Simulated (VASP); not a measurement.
# BeH2 (Pmma) in VASP: notebook

The runs below take BeH2 through single point, relaxation of cell and atoms, with PBE.

Everything below comes from runs of VASP 6.6.1. Logs are shortened: lines on timing, memory, paths and dates and some standing lists are left out, and cuts for length are marked.

## Step 1: The cell of the first run

Symmetry: Pmma, No. 51, orthorhombic system. Conventional cell: a = 4.514 Å, b = 6.338 Å, c = 7.010 Å, α = 90.00°, β = 90.00°, γ = 90.00°. Within 1.9 Å of Be (site symmetry m) lie 4 H at 1.41 to 1.42 Å. Be (site symmetry mm2) has 4 H at 1.41 to 1.42 Å within 1.9 Å. H (site symmetry 2) has 2 Be at 1.42 Å within 1.9 Å. H (site symmetry mm2) has 2 Be at 1.41 Å within 1.9 Å. H (site symmetry m) has 2 Be at 1.42 Å within 1.9 Å. H (site symmetry 2/m) has 2 Be at 1.41 Å within 1.9 Å.

The cell was built from a structure type or drawn by symmetry, and may not be a known phase.

## Step 2: Single point, PBE

The input, INCAR:

```
SYSTEM = BeH2
PREC = Accurate
ENCUT = 520
EDIFF = 1E-6
ISMEAR = 0
SIGMA = 0.02
LREAL = Auto
LASPH = .True.
NELM = 100
ALGO = Normal
ISIF = 2
LWAVE = .False.
LCHARG = .True.
GGA = PE
LELF = .True.
LVHAR = .True.
NBANDS = 27
```

The input, KPOINTS:

```
Automatic mesh
0
Gamma
  6 4 4
  0 0 0
```

The input, POSCAR:

```
BeH2
1.0
    4.5135312458      0.0000000000      0.0000000000
    0.0000000000      6.3381122375      0.0000000000
    0.0000000000      0.0000000000      7.0100607904
Be H
6 12
Direct
    0.7500000000      0.2855791426      0.1001078468
    0.2500000000      0.7144208574      0.8998921532
    0.2500000000      0.2855791426      0.8998921532
    0.7500000000      0.7144208574      0.1001078468
    0.2500000000      0.0000000000      0.6195341517
    0.7500000000      0.0000000000      0.3804658483
    0.0000000000      0.2075800361      0.0000000000
    0.5000000000      0.2075800361      0.0000000000
    0.7500000000      0.5000000000      0.1551284915
    0.7500000000      0.1979845463      0.2863825519
    0.2500000000      0.5000000000      0.8448715085
    0.5000000000      0.7924199639      0.0000000000
    0.0000000000      0.7924199639      0.0000000000
    0.2500000000      0.8020154537      0.7136174481
    0.2500000000      0.1979845463      0.7136174481
    0.7500000000      0.8020154537      0.2863825519
    0.5000000000      0.0000000000      0.5000000000
    0.0000000000      0.0000000000      0.5000000000
```

Potentials or basis: VASP PAW PBE potentials, release 64 (Be, H).

Command:

```console
cat potpaw_PBE.64/Be/POTCAR potpaw_PBE.64/H/POTCAR > POTCAR
mpirun -np 1 vasp_std > vasp.out
```

OUTCAR:

```text
SYSTEM = BeH2
   PREC = Accurate
   ENCUT = 520
   EDIFF = 1E-6
   ISMEAR = 0
   LREAL = Auto
   LASPH = .True.
   NELM = 100
   ISIF = 2
   GGA = PE

 ion  position               nearest neighbor table
   1  0.750  0.286  0.100-   9 1.41   8 1.42   7 1.42  10 1.42
   2  0.250  0.714  0.900-  11 1.41  12 1.42  13 1.42  14 1.42
   3  0.250  0.286  0.900-  11 1.41   8 1.42   7 1.42  15 1.42
   4  0.750  0.714  0.100-   9 1.41  12 1.42  13 1.42  16 1.42
   5  0.250  0.000  0.620-  17 1.41  18 1.41  14 1.42  15 1.42
   6  0.750  0.000  0.380-  17 1.41  18 1.41  10 1.42  16 1.42
   7  0.000  0.208  0.000-   1 1.42   3 1.42
   8  0.500  0.208  0.000-   1 1.42   3 1.42
   9  0.750  0.500  0.155-   1 1.41   4 1.41
  10  0.750  0.198  0.286-   6 1.42   1 1.42
  11  0.250  0.500  0.845-   2 1.41   3 1.41
  12  0.500  0.792  0.000-   2 1.42   4 1.42
  13  0.000  0.792  0.000-   2 1.42   4 1.42
  14  0.250  0.802  0.714-   5 1.42   2 1.42
  15  0.250  0.198  0.714-   5 1.42   3 1.42
  16  0.750  0.802  0.286-   6 1.42   4 1.42
  17  0.500  0.000  0.500-   5 1.41   6 1.41
  18  0.000  0.000  0.500-   5 1.41   6 1.41

  LATTYP: Found a simple orthorhombic cell.
 ALAT       =     4.5135312458
 B/A-ratio  =     1.4042468950
 C/A-ratio  =     1.5531211392

  Lattice vectors:

 A1 = (   4.5135312458,   0.0000000000,   0.0000000000)
 A2 = (   0.0000000000,   6.3381122375,   0.0000000000)
 A3 = (   0.0000000000,   0.0000000000,   7.0100607904)

Analysis of symmetry for initial positions (statically):
=====================================================================
 Subroutine PRICEL returns:
 Original cell was already a primitive cell.

 Routine SETGRP: Setting up the symmetry group for a
 simple orthorhombic supercell.

 Subroutine GETGRP returns: Found  8 space group operations
 (whereof  4 operations were pure point group operations)
 out of a pool of  8 trial point group operations.

The static configuration has the point symmetry C_2h.
 The point group associated with its full space group is D_2h.

Analysis of symmetry for dynamics (positions and initial velocities):
=====================================================================
 Subroutine PRICEL returns:
 Original cell was already a primitive cell.

 Routine SETGRP: Setting up the symmetry group for a
 simple orthorhombic supercell.

 Subroutine GETGRP returns: Found  8 space group operations
 (whereof  4 operations were pure point group operations)
 out of a pool of  8 trial point group operations.

The dynamic configuration has the point symmetry C_2h.
 The point group associated with its full space group is D_2h.

 Subroutine INISYM returns: Found  8 space group operations
 (whereof  4 operations are pure point group operations),
 and found     1 'primitive' translations

----------------------------------------------------------------------------------------

                                     Primitive cell

  volume of cell :     200.5387

  direct lattice vectors                    reciprocal lattice vectors
     4.513531246  0.000000000  0.000000000     0.221556016  0.000000000  0.000000000
     0.000000000  6.338112237  0.000000000     0.000000000  0.157775685  0.000000000
     0.000000000  0.000000000  7.010060790     0.000000000  0.000000000  0.142652115

  length of vectors
     4.513531246  6.338112237  7.010060790     0.221556016  0.157775685  0.142652115

  position of ions in fractional coordinates (direct lattice)
     0.750000000  0.285579143  0.100107847
     0.250000000  0.714420857  0.899892153
     0.250000000  0.285579143  0.899892153
     0.750000000  0.714420857  0.100107847
     0.250000000  0.000000000  0.619534152
     0.750000000  0.000000000  0.380465848
[... 10 lines left out ...]
     0.500000000  0.000000000  0.500000000
     0.000000000  0.000000000  0.500000000

  ion indices of the primitive-cell ions
   primitive index   ion index
                 1           1
                 2           2
                 3           3
                 4           4
                 5           5
                 6           6
[... 10 lines left out ...]
                17          17
                18          18

----------------------------------------------------------------------------------------

 KPOINTS: Automatic mesh

Automatic generation of k-mesh.
 Grid dimensions read from file:
 generate k-points for:    6    4    4

 Generating k-lattice:

  Cartesian coordinates                     Fractional coordinates (reciprocal lattice)
     0.036926003  0.000000000  0.000000000     0.166666667  0.000000000  0.000000000
     0.000000000  0.039443921  0.000000000     0.000000000  0.250000000  0.000000000
     0.000000000  0.000000000  0.035663029     0.000000000  0.000000000  0.250000000

  Length of vectors
     0.036926003  0.039443921  0.035663029

  Shift w.r.t. Gamma in fractional coordinates (k-lattice)
     0.000000000  0.000000000  0.000000000

 Subroutine IBZKPT returns following result:
 ===========================================

 Found     36 irreducible k-points:

 Following reciprocal coordinates:
            Coordinates               Weight
  0.000000  0.000000  0.000000      1.000000
  0.166667  0.000000  0.000000      2.000000
  0.333333  0.000000  0.000000      2.000000
  0.500000  0.000000  0.000000      1.000000
  0.000000  0.250000  0.000000      2.000000
  0.166667  0.250000  0.000000      4.000000
[... 16 lines left out ...]
  0.333333  0.500000  0.250000      4.000000
  0.500000  0.500000  0.250000      2.000000
 [... further k-points ...]
   k-points           NKPTS =     36   k-points in BZ     NKDIM =     36   number of bands    NBANDS=     27
   number of dos      NEDOS =    301   number of ions     NIONS =     18
   total plane-waves  NPLWV =  93312
   dimension x,y,z NGX =    36 NGY =   48 NGZ =   54
   dimension x,y,z NGXF=    72 NGYF=   96 NGZF=  108
   ions per type =               6  12
   NGX,Y,Z   is equivalent  to a cutoff of  13.26, 12.59, 12.81 a.u.
   NGXF,Y,Z  is equivalent  to a cutoff of  26.52, 25.18, 25.61 a.u.
 SYSTEM =  BeH2
   PREC   = accura    normal or accurate (medium, high low for compatibility)
   ISTART =      0    job   : 0-new  1-cont  2-samecut
   ICHARG =      2    charge: 1-file 2-atom 10-const
   ISPIN  =      1    spin polarized calculation?
   LNONCOLLINEAR =      F non collinear calculations
   LSORBIT =      F    spin-orbit coupling
   LASPH  =      T    aspherical Exc in radial PAW
   ENCUT  =  520.0 eV  38.22 Ry    6.18 a.u.   8.39 11.78 13.03*2*pi/ulx,y,z
   NELM   =    100;   NELMIN=  2; NELMDL= -5     # of ELM steps
   EDIFF  = 0.1E-05   stopping-criterion for ELM
   LREAL  =      T    real-space projection
   EDIFFG = 0.1E-04   stopping-criterion for IOM
   NSW    =      0    number of steps for IOM
   IBRION =     -1    ionic relax: 0-MD 1-quasi-New 2-CG
   NFREE  =      0    steps in history (QN), initial steepest desc. (CG)
   ISIF   =      2    stress and relaxation
   ISYM   =      2    0-nonsym 1-usesym 2-fastsym
   POTIM  = 0.5000    time-step for ionic-motion
   TEBEG  =    0.0;   TEEND  =   0.0 temperature during run
   PSTRESS=    0.0 pullay stress
   NELECT =      24.0000    total number of electrons
   NUPDOWN=      -1.0000    fix difference up-down
   EMIN   =  10.00;   EMAX   =-10.00  energy-range for DOS
   EFERMI =   0.00;   METHOD = LEGACY
   ISMEAR =     0;   SIGMA  =   0.02  broadening in eV -4-tet -1-fermi 0-gaus
   EFERMI_NEDOS =   21; number of points for ismear=-14 and -15
   IALGO  =     38    algorithm
   IMIX   =      4    mixing-type and parameters
     AMIX     =   0.40;   BMIX     =  1.00
     AMIX_MAG =   1.60;   BMIX_MAG =  1.00
  volume/ion in A,a.u.               =      11.14        75.18
  Fermi-wavevector in a.u.,A,eV,Ry     =   0.806763  1.524561  8.855572  0.650866
  Thomas-Fermi vector in A             =   1.915256
   LORBIT       =      0    0 simple, 1 ext, 2 COOP (PROOUT), +10 PAW based schemes
   GGA     = PE    functional components
   LHFCALC =     F    Hartree Fock is set to
   AEXX    =    0.0000 exact exchange contribution
   IVDW    =     0    specifies the selected vdW correction
   LEPSILON=     F    determine dielectric tensor
   LRPA    =     F    only Hartree local field effects (RPA)
 non-spin polarized calculation
 Gauss-broadening in eV      SIGMA  =   0.02
  energy-cutoff  :      520.00
  volume of cell :      200.54
 maximum number of plane-waves:      5433
 NGX is ok and might be reduce to    36
   NGX = 17   NGY = 23   NGZ = 27

 number of electron      24.0000002 magnetization

 Free energy of the ion-electron system (eV)
  ---------------------------------------------------
  ext. energy  EPLUGINS =         0.00000000
  ---------------------------------------------------
  free energy    TOTEN  =       -63.55088060 eV

  energy without entropy =      -63.55088060  energy(sigma->0) =      -63.55088060

 E-fermi :  -3.8130     XC(G=0):  -6.4654

 val. band max:       -3.9402580603   @ k =   0.0000   0.5000   0.0000
 cond. band min:       1.8661171300   @ k =   0.0000   0.0000   0.5000
 fundamental gap:      5.8063751903
 Fermi energy:        -3.8130473908

 k-point     1 :       0.0000    0.0000    0.0000
  band No.  band energies     occupation
      1      -9.3832      2.00000
      2      -7.5965      2.00000
      3      -7.3763      2.00000
      4      -7.1940      2.00000
      5      -5.7347      2.00000
      6      -5.3149      2.00000
[... 16 lines left out ...]
     23       5.6126      0.00000
     24       5.9023      0.00000

 k-point     2 :       0.1667    0.0000    0.0000
  band No.  band energies     occupation
      1      -9.2512      2.00000
      2      -7.4603      2.00000
      3      -7.3054      2.00000
      4      -7.2508      2.00000
      5      -5.6582      2.00000
      6      -5.3972      2.00000
[... 16 lines left out ...]
     23       5.5873      0.00000
     24       6.2385      0.00000
[... 565 lines left out ...]
     23       5.5980      0.00000
     24       6.5369      0.00000

 k-point    24 :       0.5000    0.5000    0.2500
  band No.  band energies     occupation
      1      -7.6932      2.00000
      2      -7.6932      2.00000
      3      -7.6852      2.00000
      4      -7.6852      2.00000
      5      -6.1885      2.00000
      6      -6.1885      2.00000
[... 16 lines left out ...]
     23       6.2506      0.00000
     24       6.2506      0.00000

 [... further k-points ...]

 [bands above 24 left out]

------------------------ aborting loop because EDIFF is reached ----------------------------------------

  FORCE on cell =-STRESS in cart. coord.  units (eV):
  Direction    XX          YY          ZZ          XY          YZ          ZX
  --------------------------------------------------------------------------------------
  -------------------------------------------------------------------------------------
  Total       -0.0191723     -0.0149767     -0.0203523      0.0000000      0.0000000      0.0000000
  in kB       -0.1531746     -0.1196541     -0.1626017      0.0000000      0.0000000      0.0000000
  external PRESSURE =      -0.1451435 kB  Pullay stress =       0.0000000 kB

 VOLUME and BASIS-vectors are now :
 -----------------------------------------------------------------------------
  energy-cutoff  :      520.00
  volume of cell :      200.54
      direct lattice vectors                 reciprocal lattice vectors
     4.513531246  0.000000000  0.000000000     0.221556016  0.000000000  0.000000000
     0.000000000  6.338112237  0.000000000     0.000000000  0.157775685  0.000000000
     0.000000000  0.000000000  7.010060790     0.000000000  0.000000000  0.142652115

 POSITION                                       TOTAL-FORCE (eV/Angst)
 -----------------------------------------------------------------------------------
      3.38515      1.81003      0.70176        -0.000000      0.002336     -0.001568
      1.12838      4.52808      6.30830        -0.000000     -0.002336      0.001568
      1.12838      1.81003      6.30830        -0.000000      0.002336      0.001568
      3.38515      4.52808      0.70176        -0.000000     -0.002336     -0.001568
      1.12838      0.00000      4.34297        -0.000000      0.000000      0.000737
      3.38515      0.00000      2.66709        -0.000000      0.000000     -0.000737
[... 10 lines left out ...]
      2.25677      0.00000      3.50503        -0.000000      0.000000     -0.000000
      0.00000      0.00000      3.50503        -0.000000      0.000000     -0.000000
 -----------------------------------------------------------------------------------
    total drift:                                0.000000      0.000000     -0.000000

  FREE ENERGIE OF THE ION-ELECTRON SYSTEM (eV)
  ---------------------------------------------------
  free  energy   TOTEN  =       -63.5508805955 eV

  energy  without entropy=      -63.5508805955  energy(sigma->0) =      -63.55088060
```

Wall time 6.9 min (1 thread of Oxide Virtual Turin-like, shared host); peak memory 0.31 GiB.

What came out:

- Free energy: -63.5509 eV
- Pressure: 0.0 GPa
- Largest force: 0.007 eV/Å
- Band gap on the k mesh: 5.81 eV (least direct gap 5.88 eV)

Forces on the atoms (eV/Å):
```
Be   0.000  0.002 -0.002
Be   0.000 -0.002  0.002
Be   0.000  0.002  0.002
Be   0.000 -0.002 -0.002
Be   0.000  0.000  0.001
Be   0.000  0.000 -0.001
H    0.000 -0.007  0.000
H    0.000 -0.007  0.000
H    0.000  0.000  0.003
H    0.000  0.002  0.004
H    0.000  0.000 -0.003
H    0.000  0.007  0.000
H    0.000  0.007  0.000
H    0.000 -0.002 -0.004
H    0.000  0.002 -0.004
H    0.000 -0.002  0.004
H    0.000  0.000  0.000
H    0.000  0.000  0.000
```

Levels at points of the mesh, in eV from the valence-band top:
| k point | band 10 | band 11 | band 12 | band 13 | band 14 | band 15 |
| --- | --- | --- | --- | --- | --- | --- |
| (0.00, 0.00, 0.00) | -0.19 | -0.17 | -0.11 | 6.03 | 6.95 | 7.21 |
| (0.50, 0.00, 0.00) | -0.68 | -0.57 | -0.57 | 6.57 | 6.57 | 7.40 |
| (0.00, 0.50, 0.00) | -0.07 | -0.01 | 0.00 | 6.02 | 6.73 | 6.82 |
| (0.50, 0.50, 0.00) | -0.61 | -0.41 | -0.41 | 6.37 | 6.37 | 7.01 |
| (0.00, 0.00, 0.50) | -0.21 | -0.17 | -0.08 | 5.81 | 7.19 | 7.34 |
| (0.50, 0.00, 0.50) | -0.72 | -0.42 | -0.42 | 6.18 | 6.18 | 8.11 |
| (0.00, 0.50, 0.50) | -0.56 | -0.24 | -0.20 | 6.01 | 6.62 | 6.73 |
| (0.50, 0.50, 0.50) | -0.40 | -0.30 | -0.30 | 7.04 | 7.04 | 7.04 |

A k mesh can miss the band edges.

(Continued in part 2 of 2.)
